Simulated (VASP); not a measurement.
# GaP (F-43m) in VASP: further runs, part 2 of 2

VASP 6.6.1. Earlier steps stand in the parts before.

## 4. Relaxation of cell and atoms, LDA, target pressure 2 GPa, at which the enthalpy is minimised

This run uses another cell than the first one, of 19.18 Å³/atom.

Input file INCAR:

```
  PREC = Accurate
  ENCUT = 500
  EDIFF = 1E-7
  ISMEAR = 0
  SIGMA = 0.01
  LREAL = False
  LASPH = True
  NELM = 120
  ALGO = Normal
  ISIF = 3
  LWAVE = False
  LCHARG = False
  GGA = CA
  IBRION = 2
  NSW = 80
  EDIFFG = -0.001
  PSTRESS = 20.0
  GGA_COMPAT = False
  NELMIN = 4
```

Input file KPOINTS:

```
regular mesh
0
Gamma
  10 10 10
```

Input file POSCAR:

```
GaP
1.0
    0.0000000000      2.6766985327      2.6766985327
    2.6766985327      0.0000000000      2.6766985327
    2.6766985327      2.6766985327      0.0000000000
Ga P
1 1
Direct
    0.0000000000      0.0000000000      0.0000000000
    0.7500000000      0.7500000000      0.7500000000
```

Potentials or basis: VASP PAW LDA potentials, release 64 (Ga_d, P).

The run is started by

```
> cat potpaw_LDA.64/Ga_d/POTCAR potpaw_LDA.64/P/POTCAR > POTCAR
> mpirun -np 1 vasp_std > vasp.out
```

OUTCAR:

```text
PREC = Accurate
   ENCUT = 500
   EDIFF = 1E-7
   ISMEAR = 0
   LREAL = False
   LASPH = True
   NELM = 120
   ISIF = 3
   GGA = CA
   IBRION = 2
   NSW = 80
   EDIFFG = -0.001
   PSTRESS = 20.0
   NELMIN = 4

 ion  position               nearest neighbor table
   1  0.000  0.000  0.000-   2 2.32   2 2.32   2 2.32   2 2.32
   2  0.750  0.750  0.750-   1 2.32   1 2.32   1 2.32   1 2.32

  LATTYP: Found a face centered cubic cell.
 ALAT       =     5.3533970654

  Lattice vectors:

 A1 = (   0.0000000000,   2.6766985327,   2.6766985327)
 A2 = (   2.6766985327,   0.0000000000,   2.6766985327)
 A3 = (   2.6766985327,   2.6766985327,   0.0000000000)

Analysis of symmetry for initial positions (statically):
=====================================================================
 Subroutine PRICEL returns:
[... 261 lines left out ...]
 cond. band min:       6.4286682529   @ k =   0.4000   0.4000   0.0000
 fundamental gap:      1.3653080152
 Fermi energy:         5.1082748958

 k-point     1 :       0.0000    0.0000    0.0000
  band No.  band energies     occupation
      1      -9.7427      2.00000
      2      -9.7427      2.00000
      3      -9.7427      2.00000
      4      -9.6276      2.00000
      5      -9.6276      2.00000
      6      -7.8552      2.00000
      7       5.0634      2.00000
      8       5.0634      2.00000
      9       5.0634      2.00000
     10       7.1420      0.00000
     11       8.8402      0.00000
     12       8.8402      0.00000
     13       8.8402      0.00000
[... 354 lines left out ...]
  band No.  band energies     occupation
      1      -9.8511      2.00000
      2      -9.6871      2.00000
      3      -9.6844      2.00000
      4      -9.6580      2.00000
      5      -9.6083      2.00000
      6      -5.7225      2.00000
      7      -0.5117      2.00000
      8       2.2479      2.00000
      9       2.6308      2.00000
     10       6.9014      0.00000
     11       8.0542      0.00000
     12      12.7908      0.00000
     13      13.2603      0.00000

 [... further k-points ...]
[... 5 lines left out ...]
  --------------------------------------------------------------------------------------
  -------------------------------------------------------------------------------------
  Total        0.4802391      0.4802391      0.4802391      0.0000000      0.0000000     -0.0000000
  in kB       20.0371275     20.0371275     20.0371275      0.0000000      0.0000000     -0.0000000
  external PRESSURE =       0.0371275 kB  Pullay stress =      20.0000000 kB
[... 21 lines left out ...]
  energy  without entropy=      -10.4478119959  energy(sigma->0) =      -10.44781200

  enthalpy is  TOTEN    =        -9.9684627808 eV   P V=        0.4793492151

 reached required accuracy - stopping structural energy minimisation
```

OSZICAR:

```text
N       E                     dE             d eps       ncg     rms          rms(c)
DAV:   1     0.791272289418E+02    0.79127E+02   -0.92492E+03  1246   0.198E+03
DAV:   2    -0.447242313325E+01   -0.83600E+02   -0.80781E+02  1322   0.338E+02
DAV:   3    -0.106761035471E+02   -0.62037E+01   -0.61742E+01  1532   0.772E+01
[... 21 lines left out ...]
DAV:   2    -0.104478409035E+02    0.10560E-03   -0.19257E-04  1572   0.363E-01    0.305E-02
DAV:   3    -0.104478148987E+02    0.26005E-04   -0.29425E-05  1637   0.121E-01    0.737E-03
DAV:   4    -0.104478124432E+02    0.24554E-05   -0.28703E-06  1478   0.260E-02    0.295E-03
DAV:   5    -0.104478120068E+02    0.43646E-06   -0.19367E-07   869   0.679E-03    0.835E-04
DAV:   6    -0.104478119959E+02    0.10855E-07   -0.31084E-08   631   0.258E-03
   3 F= -.99684628E+01 E0= -.99684628E+01  d E =-.155039E-04
```

CONTCAR:

```text
GaP
   1.00000000000000
    -0.0000000000000000    2.6777346426318993    2.6777346426318993
     2.6777346426318993    0.0000000000000000    2.6777346426318993
     2.6777346426318993    2.6777346426318993    0.0000000000000000
  Ga              P
     1     1
Direct
     0.0000000000000000    0.0000000000000000    0.0000000000000000
     0.7500000000000000    0.7500000000000000    0.7500000000000000

  0.00000000E+00  0.00000000E+00  0.00000000E+00
  0.00000000E+00  0.00000000E+00  0.00000000E+00
```

Wall time 25 s (1 thread of Intel Xeon (Emerald Rapids), shared host); peak memory 0.16 GiB.

Results:

```yaml
Free_energy: -10.4478 eV
Relaxed_volume: 19.20 Å³/atom
Relaxed_cell: a = 3.787 Å, b = 3.787 Å, c = 3.787 Å, α = 60.00°, β = 60.00°, γ = 60.00°
Space_group_after_relaxing_to_0.1_Å: F-43m (No. 216)
Energy_change_on_relaxing_the_run_minimises_the_enthalpy: -0.3 meV/atom
Ionic_steps: 3
Pressure_after_relaxing: 2.0 GPa
Band_gap_on_the_k_mesh: 1.37 eV (least direct gap 2.08 eV)
```

Step by step:
```csv
step,energy change (eV),largest force (eV/Å),pressure (GPa),volume (Å³)
1,0.0000,0.0000,2.12,38.36
2,-0.0010,0.0000,1.89,38.44
3,-0.0006,0.0000,2.00,38.40
```

Final structure:
```cif
data_structure
_symmetry_space_group_name_H-M 'P 1'
_symmetry_Int_Tables_number 1
_cell_length_a 3.7869
_cell_length_b 3.7869
_cell_length_c 3.7869
_cell_angle_alpha 60.000
_cell_angle_beta 60.000
_cell_angle_gamma 60.000
_cell_volume 38.40
loop_
_atom_site_label
_atom_site_type_symbol
_atom_site_fract_x
_atom_site_fract_y
_atom_site_fract_z
_atom_site_occupancy
Ga1 Ga 0.00000 0.00000 0.00000 1
P1 P 0.75000 0.75000 0.75000 1
```

Levels at points of the mesh, in eV from the valence-band top:
```tsv
k point	band 6	band 7	band 8	band 9	band 10	band 11	band 12	band 13
(0.00, 0.00, 0.00)	-12.92	0.00	0.00	0.00	2.08	3.78	3.78	3.78
(0.50, 0.00, 0.00)	-10.66	-7.02	-1.21	-1.21	1.68	4.62	4.62	8.14
(0.50, 0.50, 0.00)	-9.67	-7.09	-2.90	-2.90	1.39	1.63	10.85	10.85
```

Caveat: the cell is relaxed towards a set pressure, so the run minimises the enthalpy, not the energy. A k mesh can miss the band edges.

## 5. Relaxation of cell and atoms, LDA, target pressure 9 GPa, at which the enthalpy is minimised

This run uses another cell than the first one, of 18.03 Å³/atom.

Input file INCAR:

```
PREC = Accurate ; ENCUT = 500
EDIFF = 1E-7 ; ISMEAR = 0
SIGMA = 0.01 ; LREAL = False
LASPH = True ; NELM = 120
ALGO = Normal ; ISIF = 3
LWAVE = False ; LCHARG = False
IBRION = 2 ; NSW = 80
EDIFFG = -0.001 ; PSTRESS = 90.0
GGA_COMPAT = False ; NELMIN = 4
```

Input file KPOINTS:

```
Automatic mesh
0
Gamma
  10 10 10
```

Input file POSCAR:

```
GaP
1.0
    0.0000000000      2.6219564201      2.6219564201
    2.6219564201      0.0000000000      2.6219564201
    2.6219564201      2.6219564201      0.0000000000
Ga P
1 1
Direct
    0.0000000000      0.0000000000      0.0000000000
    0.7500000000      0.7500000000      0.7500000000
```

The run is started by

```
> cat potpaw_LDA.64/Ga_d/POTCAR potpaw_LDA.64/P/POTCAR > POTCAR
> mpirun -np 1 vasp_std > vasp.out
```

Run time: 43 s. Hardware: 1 thread of Intel Xeon 8481C, shared host; peak memory 0.15 GiB.

Results (log left out):

* Free energy: -10.3708 eV
* Relaxed volume: 18.04 Å³/atom
* Relaxed cell: a = 3.709 Å, b = 3.709 Å, c = 3.709 Å, α = 60.00°, β = 60.00°, γ = 60.00°
* Space group after relaxing (to 0.1 Å): F-43m (No. 216)
* Energy change on relaxing (the run minimises the enthalpy): -1.1 meV/atom
* Ionic steps: 5
* Pressure after relaxing: 9.0 GPa
* Band gap on the k mesh: 1.24 eV (least direct gap 2.61 eV)

The path:
```
step  energy change (eV)  largest force (eV/Å)  pressure (GPa)  volume (Å³)
   1              0.0000                0.0000            9.14        36.05
   2             -0.0045                0.0000            8.84        36.13
   3             -0.0021                0.0000            9.01        36.09
   4             -0.0023                0.0000            8.98        36.09
   5             -0.0022                0.0000            9.00        36.09
```

Final structure:
```xyz
2
Lattice="0.0000 2.6229 2.6229 2.6229 0.0000 2.6229 2.6229 2.6229 0.0000" Properties=species:S:1:pos:R:3 pbc="T T T"
Ga    0.0000    0.0000    0.0000
P     3.9343    3.9343    3.9343
```

Levels at points of the mesh, in eV from the valence-band top:
| k point | band 5 | band 6 | band 7 | band 8 | band 9 | band 10 | band 11 | band 12 | band 13 |
| --- | --- | --- | --- | --- | --- | --- | --- | --- | --- |
| (0.00, 0.00, 0.00) | -14.82 | -13.43 | 0.00 | 0.00 | 0.00 | 2.61 | 3.74 | 3.74 | 3.74 |
| (0.50, 0.00, 0.00) | -14.81 | -10.95 | -7.42 | -1.31 | -1.31 | 1.87 | 4.58 | 4.58 | 8.23 |
| (0.50, 0.50, 0.00) | -14.79 | -9.87 | -7.42 | -3.14 | -3.14 | 1.25 | 1.54 | 11.32 | 11.32 |

Caveat: the cell is relaxed towards a set pressure, so the run minimises the enthalpy, not the energy.

## 6. Summary

```tsv
task	cell	k mesh	gap on the mesh (eV)	pressure (GPa)
single point	a = 3.617 Å, angles 60.0°, 2 atoms	10 × 10 × 10	1.06	20.1
single point	a = 3.798 Å, angles 60.0°, 2 atoms	8 × 8 × 8	1.41	1.1
relaxation of cell and atoms	relaxed to 2 GPa from a = 3.785 Å, angles 60.0°, 2 atoms	10 × 10 × 10	1.37	2.0
relaxation of cell and atoms	relaxed to 9 GPa from a = 3.708 Å, angles 60.0°, 2 atoms	10 × 10 × 10	1.24	9.0
```

Alike in all rows: level LDA; potentials or basis VASP PAW LDA potentials, release 64 (Ga_d, P); no spin polarisation; cutoff (eV) 500; smearing gaussian 0.01 eV.

Caveats: the cell is relaxed towards a set pressure, so the run minimises the enthalpy, not the energy (at least some runs); the cell stands under pressure (at least some runs).

Absolute energies hang on the potentials; compare differences alone.
